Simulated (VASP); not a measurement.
# Si2Ge (P-3m1) in VASP: notebook

Si2Ge is run at these levels: PBE; tasks: single point.

All numbers are computed with VASP 6.6.1; they aren't measurements. Logs are shortened: lines on timing, memory, paths and dates and some standing lists are left out, and cuts for length are marked.

## 1. The cell of the first run

Symmetry: P-3m1, No. 164, trigonal system. Conventional cell: a = 3.899 Å, b = 3.899 Å, c = 9.542 Å, α = 90.00°, β = 90.00°, γ = 120.00°. Within 3.1 Å of Si (site symmetry 3m) lie 4 Si at 2.35 to 2.38 Å. Si (site symmetry 3m) has 1 Si at 2.35 Å and 3 Ge at 2.39 Å within 3.1 Å. Ge (site symmetry 3m) has 3 Si at 2.39 Å and 1 Ge at 2.46 Å within 3.2 Å.

## 2. Single point, PBE

The input, INCAR:

```
ALGO = Normal ; EDIFF = 1E-6
ENCUT = 500 ; GGA = PE
GGA_COMPAT = False ; ISIF = 2
ISMEAR = 0 ; LASPH = True
LCHARG = False ; LREAL = False
LWAVE = False ; NBANDS = 31
NELM = 120 ; PREC = Accurate
SIGMA = 0.01
```

The input, KPOINTS:

```
k-points
0
Gamma
  6 6 2
```

The input, POSCAR:

```
Si2Ge
1.0
    3.8989922119      0.0000000000      0.0000000000
   -1.9494961060      3.3766263047      0.0000000000
    0.0000000000      0.0000000000      9.5421657133
Si Ge
4 2
Direct
    0.6666666667      0.3333333333      0.5401940452
    0.3333333333      0.6666666667      0.2131019908
    0.3333333333      0.6666666667      0.4598059548
    0.6666666667      0.3333333333      0.7868980092
    0.0000000000      0.0000000000      0.8713401323
    0.0000000000      0.0000000000      0.1286598677
```

Potentials or basis: VASP PAW PBE potentials, release 64 (Si, Ge_d).

Launch:

```bash
cat potpaw_PBE.64/Si/POTCAR potpaw_PBE.64/Ge_d/POTCAR > POTCAR
mpirun -np 1 vasp_std > vasp.out
```

OUTCAR:

```text
EDIFF = 1E-6
   ENCUT = 500
   GGA = PE
   ISIF = 2
   ISMEAR = 0
   LASPH = True
   LREAL = False
   NELM = 120
   PREC = Accurate

 ion  position               nearest neighbor table
   1  0.667  0.333  0.540-   4 2.35   3 2.38   3 2.38   3 2.38
   2  0.333  0.667  0.213-   3 2.35   6 2.39   6 2.39   6 2.39
   3  0.333  0.667  0.460-   2 2.35   1 2.38   1 2.38   1 2.38
   4  0.667  0.333  0.787-   1 2.35   5 2.39   5 2.39   5 2.39
   5  0.000  0.000  0.871-   4 2.39   4 2.39   4 2.39   6 2.46
   6  0.000  0.000  0.129-   2 2.39   2 2.39   2 2.39   5 2.46

  LATTYP: Found a hexagonal cell.
 ALAT       =     3.8989922119
 C/A-ratio  =     2.4473415680

  Lattice vectors:

 A1 = (   3.8989922119,   0.0000000000,   0.0000000000)
 A2 = (  -1.9494961060,   3.3766263047,   0.0000000000)
 A3 = (   0.0000000000,   0.0000000000,   9.5421657133)

Analysis of symmetry for initial positions (statically):
=====================================================================
 Subroutine PRICEL returns:
 Original cell was already a primitive cell.

 Routine SETGRP: Setting up the symmetry group for a
 hexagonal supercell.

 Subroutine GETGRP returns: Found 12 space group operations
 (whereof 12 operations were pure point group operations)
 out of a pool of 24 trial point group operations.

The static configuration has the point symmetry D_3d.

Analysis of symmetry for dynamics (positions and initial velocities):
=====================================================================
 Subroutine PRICEL returns:
 Original cell was already a primitive cell.

 Routine SETGRP: Setting up the symmetry group for a
 hexagonal supercell.

 Subroutine GETGRP returns: Found 12 space group operations
 (whereof 12 operations were pure point group operations)
 out of a pool of 24 trial point group operations.

The dynamic configuration has the point symmetry D_3d.

 Subroutine INISYM returns: Found 12 space group operations
 (whereof 12 operations are pure point group operations),
 and found     1 'primitive' translations

----------------------------------------------------------------------------------------

                                     Primitive cell
[... 85 lines left out ...]
   LASPH  =      T    aspherical Exc in radial PAW
   ENCUT  =  500.0 eV  36.75 Ry    6.06 a.u.   7.11  7.11 17.40*2*pi/ulx,y,z
   NELM   =    120;   NELMIN=  2; NELMDL= -5     # of ELM steps
   EDIFF  = 0.1E-05   stopping-criterion for ELM
   LREAL  =      F    real-space projection
   EDIFFG = 0.1E-04   stopping-criterion for IOM
   NSW    =      0    number of steps for IOM
   IBRION =     -1    ionic relax: 0-MD 1-quasi-New 2-CG
   NFREE  =      0    steps in history (QN), initial steepest desc. (CG)
   ISIF   =      2    stress and relaxation
   ISYM   =      2    0-nonsym 1-usesym 2-fastsym
   POTIM  = 0.5000    time-step for ionic-motion
   TEBEG  =    0.0;   TEEND  =   0.0 temperature during run
   PSTRESS=    0.0 pullay stress
   NELECT =      44.0000    total number of electrons
   NUPDOWN=      -1.0000    fix difference up-down
   EMIN   =  10.00;   EMAX   =-10.00  energy-range for DOS
   EFERMI =   0.00;   METHOD = LEGACY
   ISMEAR =     0;   SIGMA  =   0.01  broadening in eV -4-tet -1-fermi 0-gaus
   EFERMI_NEDOS =   21; number of points for ismear=-14 and -15
   IALGO  =     38    algorithm
   IMIX   =      4    mixing-type and parameters
     AMIX     =   0.40;   BMIX     =  1.00
     AMIX_MAG =   1.60;   BMIX_MAG =  1.00
  volume/ion in A,a.u.               =      20.94       141.30
  Fermi-wavevector in a.u.,A,eV,Ry     =   1.153980  2.180706 18.118468  1.331670
  Thomas-Fermi vector in A             =   2.290620
   LORBIT       =      0    0 simple, 1 ext, 2 COOP (PROOUT), +10 PAW based schemes
   GGA     = PE    functional components
   LHFCALC =     F    Hartree Fock is set to
   AEXX    =    0.0000 exact exchange contribution
   IVDW    =     0    specifies the selected vdW correction
   LEPSILON=     F    determine dielectric tensor
   LRPA    =     F    only Hartree local field effects (RPA)
 non-spin polarized calculation
 Gauss-broadening in eV      SIGMA  =   0.01
  energy-cutoff  :      500.00
  volume of cell :      125.63
 maximum number of plane-waves:      3219
   NGX = 15   NGY = 15   NGZ = 35

 number of electron      44.0000002 magnetization

 Free energy of the ion-electron system (eV)
  ---------------------------------------------------
  ext. energy  EPLUGINS =         0.00000000
  ---------------------------------------------------
  free energy    TOTEN  =       -30.58378138 eV

  energy without entropy =      -30.58378138  energy(sigma->0) =      -30.58378138

 E-fermi :   5.5692     XC(G=0):  -9.5888

 val. band max:        5.5196165864   @ k =   0.0000   0.0000   0.0000
 cond. band min:       6.2176178704   @ k =   0.5000  -0.0000   0.0000
 fundamental gap:      0.6980012840
 Fermi energy:         5.5692338338

 k-point     1 :       0.0000    0.0000    0.0000
  band No.  band energies     occupation
      1     -18.9099      2.00000
      2     -18.8196      2.00000
      3     -18.8196      2.00000
      4     -18.7806      2.00000
      5     -18.7806      2.00000
      6     -18.7639      2.00000
[... 465 lines left out ...]
     30      11.5332      0.00000
     31      11.5336      0.00000

------------------------ aborting loop because EDIFF is reached ----------------------------------------

  FORCE on cell =-STRESS in cart. coord.  units (eV):
  Direction    XX          YY          ZZ          XY          YZ          ZX
  --------------------------------------------------------------------------------------
  -------------------------------------------------------------------------------------
  Total        1.5702667      1.5702667      1.2506332     -0.0000000      0.0000000      0.0000000
  in kB       20.0263446     20.0263446     15.9499091     -0.0000000      0.0000000      0.0000000
  external PRESSURE =      18.6675328 kB  Pullay stress =       0.0000000 kB

 VOLUME and BASIS-vectors are now :
 -----------------------------------------------------------------------------
  energy-cutoff  :      500.00
  volume of cell :      125.63
      direct lattice vectors                 reciprocal lattice vectors
     3.898992212  0.000000000  0.000000000     0.256476532  0.148076795  0.000000000
    -1.949496106  3.376626305  0.000000000     0.000000000  0.296153589  0.000000000
     0.000000000  0.000000000  9.542165713     0.000000000  0.000000000  0.104798012

 POSITION                                       TOTAL-FORCE (eV/Angst)
 -----------------------------------------------------------------------------------
      1.94950      1.12554      5.15462        -0.000000     -0.000000     -0.013623
     -0.00000      2.25108      2.03345         0.000000      0.000000      0.081067
     -0.00000      2.25108      4.38754        -0.000000      0.000000      0.013623
      1.94950      1.12554      7.50871         0.000000      0.000000     -0.081067
      0.00000      0.00000      8.31447         0.000000      0.000000     -0.062525
      0.00000      0.00000      1.22769        -0.000000     -0.000000      0.062525
 -----------------------------------------------------------------------------------
    total drift:                               -0.000000     -0.000000      0.000000

  FREE ENERGIE OF THE ION-ELECTRON SYSTEM (eV)
  ---------------------------------------------------
  free  energy   TOTEN  =       -30.5837813806 eV

  energy  without entropy=      -30.5837813806  energy(sigma->0) =      -30.58378138
```

OSZICAR:

```text
N       E                     dE             d eps       ncg     rms          rms(c)
DAV:   1     0.330828282034E+03    0.33083E+03   -0.19818E+04  1082   0.252E+03
DAV:   2     0.238479607557E+02   -0.30698E+03   -0.29235E+03   875   0.700E+02
DAV:   3    -0.283735844478E+02   -0.52222E+02   -0.51167E+02  1030   0.150E+02
DAV:   4    -0.309615428057E+02   -0.25880E+01   -0.25818E+01  1077   0.385E+01
DAV:   5    -0.310268266016E+02   -0.65284E-01   -0.65271E-01  1075   0.660E+00    0.750E+00
DAV:   6    -0.307183698492E+02    0.30846E+00   -0.17294E-01  1093   0.242E+00    0.451E+00
DAV:   7    -0.305791355049E+02    0.13923E+00   -0.31146E-01   993   0.271E+00    0.318E-01
DAV:   8    -0.305820375156E+02   -0.29020E-02   -0.25016E-02  1106   0.133E+00    0.212E-01
DAV:   9    -0.305834981703E+02   -0.14607E-02   -0.34157E-03   994   0.249E-01    0.967E-02
DAV:  10    -0.305836339808E+02   -0.13581E-03   -0.10892E-04  1155   0.631E-02    0.551E-02
DAV:  11    -0.305837820035E+02   -0.14802E-03   -0.21617E-04   861   0.604E-02    0.215E-02
DAV:  12    -0.305837813806E+02    0.62283E-06   -0.58715E-06   927   0.163E-02
   1 F= -.30583781E+02 E0= -.30583781E+02  d E =-.318621E-14
```

It took 52 s on 1 thread of Intel Xeon (Emerald Rapids), shared host; peak memory 0.23 GiB.

Results:

* Free energy: -30.5838 eV
* Pressure: 1.9 GPa
* Largest force: 0.081 eV/Å
* Band gap on the k mesh: 0.70 eV (least direct gap 1.25 eV)

Forces on the atoms (eV/Å):
```
Si   0.000  0.000 -0.014
Si   0.000  0.000  0.081
Si   0.000  0.000  0.014
Si   0.000  0.000 -0.081
Ge   0.000  0.000 -0.063
Ge   0.000  0.000  0.063
```

Stress tensor (GPa, compression positive):
```
2.00 0.00 0.00
0.00 2.00 0.00
0.00 0.00 1.59
```

## 3. Single point, PBE

The input, INCAR:

```
PREC     = Accurate       # precision mode
ENCUT    = 500            # plane-wave cutoff, eV
EDIFF    = 1E-6           # SCF threshold, eV
ISMEAR   = 0              # smearing method
SIGMA    = 0.001          # smearing width, eV
LREAL    = False          # projectors in reciprocal space
LASPH    = True           # aspherical terms in the spheres
NELM     = 120            # most SCF steps
ALGO     = Normal         # electronic algorithm
ISIF     = 2              # what is computed and relaxed
LWAVE    = False          # write WAVECAR
LCHARG   = False          # write CHGCAR
GGA      = PE             # functional
NBANDS   = 31             # bands
GGA_COMPAT= False
```

The input, KPOINTS:

```
Automatic mesh
0
Gamma
  6 6 2
```

POSCAR is that of step 2.

Potentials or basis: VASP PAW PBE potentials, release 64 (Si, Ge_d).

Launch:

```bash
cat potpaw_PBE.64/Si/POTCAR potpaw_PBE.64/Ge_d/POTCAR > POTCAR
mpirun -np 1 vasp_std > vasp.out
```

It took 40 s on 1 thread of Intel Xeon (Emerald Rapids), shared host; peak memory 0.23 GiB.

Results (log left out):

```yaml
Free_energy: -30.5838 eV
Pressure: 1.9 GPa
Largest_force: 0.081 eV/Å
Band_gap_on_the_k_mesh: 0.70 eV (least direct gap 1.25 eV)
```

Forces on the atoms (eV/Å):
```
Si   0.000  0.000 -0.014
Si   0.000  0.000  0.081
Si   0.000  0.000  0.014
Si   0.000  0.000 -0.081
Ge   0.000  0.000 -0.063
Ge   0.000  0.000  0.063
```

Stress tensor (GPa, compression positive):
```
2.00 0.00 0.00
0.00 2.00 0.00
0.00 0.00 1.59
```

Levels at points of the mesh, in eV from the valence-band top:
```tsv
k point	band 19	band 20	band 21	band 22	band 23	band 24	band 25	band 26
(0.00, 0.00, 0.00)	-0.98	-0.04	0.00	0.00	1.25	1.32	2.17	2.49
(0.50, 0.00, 0.00)	-2.96	-2.78	-1.89	-1.83	0.70	0.71	1.90	2.03
(0.00, 0.00, 0.50)	-0.57	-0.57	-0.39	-0.39	1.04	1.90	1.93	2.95
(0.50, 0.00, 0.50)	-2.73	-2.57	-1.29	-1.28	0.91	1.02	1.20	2.65
```

## 4. Single point, PBE

The input, INCAR:

```
SYSTEM = Si2Ge
ALGO     = Normal         ! electronic algorithm
EDIFF    = 1E-6           ! SCF threshold, eV
ENCUT    = 500            ! plane-wave cutoff, eV
GGA      = PE             ! functional
GGA_COMPAT= .False.      
ISIF     = 2              ! what is computed and relaxed
ISMEAR   = 0              ! smearing method
LASPH    = .True.         ! aspherical terms in the spheres
LCHARG   = .False.        ! write CHGCAR
LREAL    = .False.        ! projectors in reciprocal space
LWAVE    = .False.        ! write WAVECAR
NBANDS   = 31             ! bands
NELM     = 120            ! most SCF steps
PREC     = Accurate       ! precision mode
SIGMA    = 0.01           ! smearing width, eV
```

The input, KPOINTS:

```
k-points
0
Gamma
  6 6 2
  0 0 0
```

POSCAR is that of step 3.

Launch:

```bash
cat potpaw_PBE.64/Si/POTCAR potpaw_PBE.64/Ge_d/POTCAR > POTCAR
mpirun -np 1 vasp_std > vasp.out
```

Run time: 42 s. Hardware: 1 thread of Intel Xeon 8481C, shared host; peak memory 0.24 GiB.

It converged, with:

| Property | Result |
| --- | --- |
| Free energy | -30.5838 eV |
| Pressure | 1.9 GPa |
| Largest force | 0.081 eV/Å |
| Band gap on the k mesh | 0.70 eV (least direct gap 1.25 eV) |

Forces on the atoms (eV/Å):
```
Si   0.000  0.000 -0.014
Si   0.000  0.000  0.081
Si   0.000  0.000  0.014
Si   0.000  0.000 -0.081
Ge   0.000  0.000 -0.063
Ge   0.000  0.000  0.063
```

Stress tensor (GPa, compression positive):
```
2.00 0.00 0.00
0.00 2.00 0.00
0.00 0.00 1.59
```

Levels at points of the mesh, in eV from the valence-band top:
```
           k point  band 19  band 20  band 21  band 22  band 23  band 24  band 25  band 26
(0.00, 0.00, 0.00)    -0.98    -0.04     0.00     0.00     1.25     1.32     2.17     2.49
(0.50, 0.00, 0.00)    -2.96    -2.78    -1.89    -1.83     0.70     0.71     1.90     2.03
(0.00, 0.00, 0.50)    -0.57    -0.57    -0.39    -0.39     1.04     1.90     1.93     2.95
(0.50, 0.00, 0.50)    -2.73    -2.57    -1.29    -1.28     0.91     1.02     1.20     2.65
```
